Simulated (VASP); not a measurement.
# AlCo in VASP: further runs

The runs below take AlCo through single point, with PBEsol.

Program: VASP 6.6.1. These are calculated values, not measurements. Logs are shortened: lines on timing, memory, paths and dates and some standing lists are left out, and cuts for length are marked.

**1. The cell of the first run**

The cell holds a slab with vacuum, 14 atoms: a = 3.992 Å, b = 3.992 Å, c = 25.593 Å, α = 90.00°, β = 90.00°, γ = 120.00°.

**2. Single point, PBEsol**

The input, INCAR:

```
SYSTEM = AlCo
PREC = Accurate
ENCUT = 520
EDIFF = 1E-6
ISMEAR = 0
SIGMA = 0.1
LREAL = .FALSE.
LASPH = .TRUE.
NELM = 120
ALGO = Normal
ISIF = 2
LWAVE = .FALSE.
LCHARG = .FALSE.
LDIPOL = .TRUE.
IDIPOL = 3
DIPOL = 0.5 0.5 0.500
GGA = PS
NBANDS = 55
GGA_COMPAT = .FALSE.
NELMDL = -8
```

The input, KPOINTS:

```
regular mesh
0
G
  9 9 1
  0 0 0
```

The input, POSCAR:

```
AlCo
1.0
    3.9917387472      0.0000000000      0.0000000000
   -1.9958693736      3.4569471603      0.0000000000
    0.0000000000      0.0000000000     25.5925333769
Co Al
7 7
Direct
    0.3333333333      0.6666666667      0.2930542236
    0.0000000000      0.0000000000      0.3567298471
    0.6666666667      0.3333333333      0.4204054706
    0.3333333333      0.6666666667      0.4840810941
    0.0000000000      0.0000000000      0.5477567176
    0.6666666667      0.3333333333      0.6114323411
    0.3333333333      0.6666666667      0.6751079646
    0.6666666667      0.3333333333      0.3248920354
    0.3333333333      0.6666666667      0.3885676589
    0.0000000000      0.0000000000      0.4522432824
    0.6666666667      0.3333333333      0.5159189059
    0.3333333333      0.6666666667      0.5795945294
    0.0000000000      0.0000000000      0.6432701529
    0.6666666667      0.3333333333      0.7069457764
```

Potentials or basis: VASP PAW PBE potentials, release 64 (Co, Al).

On the command line:

```sh
$ cat potpaw_PBE.64/Co/POTCAR potpaw_PBE.64/Al/POTCAR > POTCAR
$ mpirun -np 1 vasp_std > vasp.out
```

OUTCAR:

```text
SYSTEM = AlCo
   PREC = Accurate
   ENCUT = 520
   EDIFF = 1E-6
   ISMEAR = 0
   LREAL = .FALSE.
   LASPH = .TRUE.
   NELM = 120
   ISIF = 2
   GGA = PS
   NELMDL = -8

 ion  position               nearest neighbor table
   1  0.333  0.667  0.293-   8 2.44   8 2.44   8 2.44   9 2.44   2 2.82   2 2.82   2 2.82
   2  0.000  0.000  0.357-   8 2.44   8 2.44   8 2.44   9 2.44   9 2.44   9 2.44  10 2.44   1 2.82
                             3 2.82   1 2.82   3 2.82   1 2.82   3 2.82
   3  0.667  0.333  0.420-   8 2.44   9 2.44   9 2.44   9 2.44  10 2.44  10 2.44  10 2.44  11 2.44
                             4 2.82   4 2.82   2 2.82   2 2.82   2 2.82   4 2.82
   4  0.333  0.667  0.484-   9 2.44  10 2.44  10 2.44  10 2.44  11 2.44  11 2.44  11 2.44  12 2.44
                             3 2.82   3 2.82   5 2.82   5 2.82   5 2.82   3 2.82
   5  0.000  0.000  0.548-  10 2.44  11 2.44  11 2.44  11 2.44  12 2.44  12 2.44  12 2.44  13 2.44
                             6 2.82   4 2.82   6 2.82   4 2.82   6 2.82   4 2.82
   6  0.667  0.333  0.611-  11 2.44  12 2.44  12 2.44  12 2.44  13 2.44  13 2.44  13 2.44  14 2.44
                             7 2.82   5 2.82   7 2.82   5 2.82   5 2.82   7 2.82
   7  0.333  0.667  0.675-  12 2.44  13 2.44  13 2.44  13 2.44  14 2.44  14 2.44  14 2.44   6 2.82
                             6 2.82   6 2.82
   8  0.667  0.333  0.325-   3 2.44   2 2.44   2 2.44   2 2.44   1 2.44   1 2.44   1 2.44   9 2.82
                             9 2.82   9 2.82
   9  0.333  0.667  0.389-   4 2.44   3 2.44   3 2.44   3 2.44   2 2.44   2 2.44   2 2.44   1 2.44
                             8 2.82  10 2.82   8 2.82  10 2.82  10 2.82   8 2.82
  10  0.000  0.000  0.452-   5 2.44   4 2.44   4 2.44   4 2.44   3 2.44   3 2.44   3 2.44   2 2.44
                             9 2.82  11 2.82   9 2.82  11 2.82   9 2.82  11 2.82
  11  0.667  0.333  0.516-   6 2.44   5 2.44   5 2.44   5 2.44   4 2.44   4 2.44   4 2.44   3 2.44
                            12 2.82  12 2.82  10 2.82  10 2.82  10 2.82  12 2.82
  12  0.333  0.667  0.580-   7 2.44   6 2.44   6 2.44   6 2.44   5 2.44   5 2.44   5 2.44   4 2.44
                            11 2.82  11 2.82  13 2.82  13 2.82  13 2.82  11 2.82
  13  0.000  0.000  0.643-   7 2.44   7 2.44   7 2.44   6 2.44   6 2.44   6 2.44   5 2.44  14 2.82
                            12 2.82  14 2.82  12 2.82  14 2.82  12 2.82
  14  0.667  0.333  0.707-   7 2.44   7 2.44   7 2.44   6 2.44  13 2.82  13 2.82  13 2.82

  LATTYP: Found a hexagonal cell.
 ALAT       =     3.9917387472
 C/A-ratio  =     6.4113748413

  Lattice vectors:

 A1 = (   3.9917387472,   0.0000000000,   0.0000000000)
 A2 = (  -1.9958693736,   3.4569471603,   0.0000000000)
 A3 = (   0.0000000000,   0.0000000000,  25.5925333769)

Analysis of symmetry for initial positions (statically):
=====================================================================
 Subroutine PRICEL returns:
 Original cell was already a primitive cell.

 Routine SETGRP: Setting up the symmetry group for a
 hexagonal supercell.

[... 160 lines left out ...]
 non-spin polarized calculation
 Gauss-broadening in eV      SIGMA  =   0.10
  energy-cutoff  :      520.00
  volume of cell :      353.16
 maximum number of plane-waves:      9605
 NGX is ok and might be reduce to    30

 dipolmoment           0.000000      0.000000     -0.002529 electrons x Angstroem

 number of electron      84.0000043 magnetization

 dipolmoment           0.000000      0.000000      0.028093 electrons x Angstroem

 Free energy of the ion-electron system (eV)
  ---------------------------------------------------
  ext. energy  EPLUGINS =         0.00000000
  ---------------------------------------------------
  free energy    TOTEN  =       -86.20390968 eV

  energy without entropy =      -86.15425914  energy(sigma->0) =      -86.17908441

 E-fermi :   2.2480     XC(G=0):  -6.4777

 val. band max:        2.2404147063   @ k =   0.1111   0.1111   0.0000
 cond. band min:       2.2632552770   @ k =   0.3333   0.0000   0.0000
 fundamental gap:      0.0228405707
 Fermi energy:         2.2479650112

 k-point     1 :       0.0000    0.0000    0.0000
  band No.  band energies     occupation
      1      -8.5216      2.00000
      2      -7.6536      2.00000
      3      -6.4164      2.00000
      4      -4.9031      2.00000
      5      -3.3410      2.00000
      6      -2.1170      2.00000
[... 673 lines left out ...]
     53       6.3923      0.00000
     54       6.7654      0.00000
 [bands above 54 left out]

------------------------ aborting loop because EDIFF is reached ----------------------------------------

 vacuum level on the upper side and lower side of the slab       (xc-potential included)         0.171        -0.190

  FORCE on cell =-STRESS in cart. coord.  units (eV):
  Direction    XX          YY          ZZ          XY          YZ          ZX
  --------------------------------------------------------------------------------------
  -------------------------------------------------------------------------------------
  Total       -4.8203044     -4.8203044     -2.5790444     -0.0000000      0.0000000      0.0000000
  in kB      -21.8683955    -21.8683955    -11.7004154     -0.0000000      0.0000000      0.0000000
  external PRESSURE =     -18.4790688 kB  Pullay stress =       0.0000000 kB

 VOLUME and BASIS-vectors are now :
 -----------------------------------------------------------------------------
  energy-cutoff  :      520.00
  volume of cell :      353.16
      direct lattice vectors                 reciprocal lattice vectors
     3.991738747  0.000000000  0.000000000     0.250517397  0.144636287  0.000000000
    -1.995869374  3.456947160  0.000000000     0.000000000  0.289272573  0.000000000
     0.000000000  0.000000000 25.592533377     0.000000000  0.000000000  0.039073896

 POSITION                                       TOTAL-FORCE (eV/Angst)
 -----------------------------------------------------------------------------------
     -0.00000      2.30463      7.50000         0.000000      0.000000      1.357733
      0.00000      0.00000      9.12962         0.000000      0.000000     -0.393037
      1.99587      1.15232     10.75924        -0.000000      0.000000      0.237769
     -0.00000      2.30463     12.38886        -0.000000      0.000000      0.072566
      0.00000      0.00000     14.01848        -0.000000     -0.000000     -0.149760
      1.99587      1.15232     15.64810         0.000000     -0.000000     -0.337319
     -0.00000      2.30463     17.27772         0.000000      0.000000     -0.659367
      1.99587      1.15232      8.31481         0.000000      0.000000     -0.586666
     -0.00000      2.30463      9.94443         0.000000      0.000000     -0.450574
      0.00000      0.00000     11.57405        -0.000000      0.000000     -0.187496
      1.99587      1.15232     13.20367         0.000000      0.000000      0.054330
     -0.00000      2.30463     14.83329         0.000000      0.000000      0.258240
      0.00000      0.00000     16.46291         0.000000     -0.000000      0.639795
      1.99587      1.15232     18.09253        -0.000000      0.000000      0.143784
 -----------------------------------------------------------------------------------
    total drift:                               -0.000000      0.000000      0.000265

  FREE ENERGIE OF THE ION-ELECTRON SYSTEM (eV)
  ---------------------------------------------------
  free  energy   TOTEN  =       -86.2039096784 eV

  energy  without entropy=      -86.1542591377  energy(sigma->0) =      -86.17908441

 vacuum level on the upper side and lower side of the slab         6.961         6.593
```

OSZICAR:

```text
N       E                     dE             d eps       ncg     rms          rms(c)
DAV:   1     0.603781419407E+03    0.60378E+03   -0.33730E+04  1320   0.142E+03
DAV:   2    -0.491921934668E+02   -0.65297E+03   -0.62694E+03  1348   0.343E+02
[... 46 lines left out ...]
DAV:  49    -0.862038680957E+02   -0.20268E-04   -0.29701E-06  1139   0.127E-02    0.565E-02
DAV:  50    -0.862038804959E+02   -0.12400E-04   -0.21302E-06  1134   0.103E-02    0.460E-02
DAV:  51    -0.862038920162E+02   -0.11520E-04   -0.17697E-06  1075   0.731E-03    0.343E-02
DAV:  52    -0.862038964550E+02   -0.44388E-05   -0.55032E-07   965   0.519E-03    0.287E-02
DAV:  53    -0.862039031541E+02   -0.66992E-05   -0.85315E-07   951   0.556E-03    0.212E-02
DAV:  54    -0.862039095192E+02   -0.63651E-05   -0.49538E-06  1168   0.134E-02    0.145E-03
DAV:  55    -0.862039096784E+02   -0.15920E-06   -0.54212E-07   944   0.566E-03
   1 F= -.86203910E+02 E0= -.86179084E+02  d E =-.496505E-01
```

It took 21 min on 1 thread of Oxide Virtual Turin-like, shared host; peak memory 0.46 GiB.

What came out:

```yaml
Free_energy: -86.2039 eV
Largest_force: 1.358 eV/Å
Band_gap_on_the_k_mesh: zero (bands 42 and 43 overlap by 1.02 eV)
```

Forces on the atoms (eV/Å):
```
Co   0.000  0.000  1.358
Co   0.000  0.000 -0.393
Co   0.000  0.000  0.238
Co   0.000  0.000  0.073
Co   0.000  0.000 -0.150
Co   0.000  0.000 -0.337
Co   0.000  0.000 -0.659
Al   0.000  0.000 -0.587
Al   0.000  0.000 -0.451
Al   0.000  0.000 -0.187
Al   0.000  0.000  0.054
Al   0.000  0.000  0.258
Al   0.000  0.000  0.640
Al   0.000  0.000  0.144
```

Caveat: the PAW data sets were made with another functional, which shifts forces and pressure a little; the run has no spin polarisation. Spin polarisation is off, so any magnetic state and its effect on volume and gap are missing.

**3. Single point, PBEsol**

The input, INCAR:

```
  ALGO = Normal
  DIPOL = 0.5 0.5 0.500
  EDIFF = 1E-6
  ENCUT = 520
  GGA = PS
  GGA_COMPAT = False
  IDIPOL = 3
  ISIF = 2
  ISMEAR = 0
  ISYM = 0
  LASPH = True
  LCHARG = True
  LDIPOL = True
  LELF = True
  LREAL = False
  LVACPOTAV = True
  LVHAR = True
  LWAVE = False
  NBANDS = 34
  NELM = 120
  NELMDL = -8
  PREC = Accurate
  SIGMA = 0.1
```

The input, KPOINTS:

```
Automatic mesh
0
Gamma
  9 9 1
  0.5 0.5 0
```

The input, POSCAR:

```
AlCo
1.0
    3.9917387472      0.0000000000      0.0000000000
   -1.9958693736      3.4569471603      0.0000000000
    0.0000000000      0.0000000000     20.7036718183
Co Al
4 4
Direct
    0.3333333333      0.6666666667      0.3622545829
    0.0000000000      0.0000000000      0.4409662498
    0.6666666667      0.3333333333      0.5196779167
    0.3333333333      0.6666666667      0.5983895836
    0.6666666667      0.3333333333      0.4016104164
    0.3333333333      0.6666666667      0.4803220833
    0.0000000000      0.0000000000      0.5590337502
    0.6666666667      0.3333333333      0.6377454171
```

Potentials or basis: VASP PAW PBE potentials, release 64 (Co, Al).

On the command line:

```sh
$ cat potpaw_PBE.64/Co/POTCAR potpaw_PBE.64/Al/POTCAR > POTCAR
$ mpirun -np 1 vasp_std > vasp.out
```

Run time: 82 min. Hardware: 1 thread of Oxide Virtual Turin-like, shared host; peak memory 1 GiB.

The run converged. Its results:

```yaml
Free_energy: -46.8708 eV
Largest_force: 1.325 eV/Å
Band_gap_on_the_k_mesh: zero (bands 24 and 25 overlap by 0.50 eV)
```

Forces on the atoms (eV/Å):
```
Co   0.000  0.000  1.325
Co   0.000  0.000 -0.502
Co   0.000  0.000 -0.068
Co   0.000  0.000 -0.522
Al   0.000  0.000 -0.517
Al   0.000  0.000 -0.212
Al   0.000  0.000  0.410
Al   0.000  0.000  0.087
```

Levels at points of the mesh, in eV from the Fermi level:
| k point | band 20 | band 21 | band 22 | band 23 | band 24 | band 25 | band 26 | band 27 | band 28 | band 29 |
| --- | --- | --- | --- | --- | --- | --- | --- | --- | --- | --- |
| (0.50, 0.50, 0.00) | -0.65 | -0.49 | -0.48 | -0.33 | -0.30 | -0.28 | 0.24 | 0.92 | 1.59 | 2.04 |
| (0.50, 0.00, 0.00) | -0.65 | -0.49 | -0.48 | -0.33 | -0.30 | -0.28 | 0.24 | 0.92 | 1.59 | 2.04 |
| (0.00, 0.50, 0.00) | -0.65 | -0.49 | -0.48 | -0.33 | -0.30 | -0.28 | 0.24 | 0.92 | 1.59 | 2.04 |

Caveat: the PAW data sets were made with another functional, which shifts forces and pressure a little; the run has no spin polarisation. Spin polarisation is off, so any magnetic state and its effect on volume and gap are missing.

The gap in the log of VASP goes by the Fermi energy; the results here count the filled bands.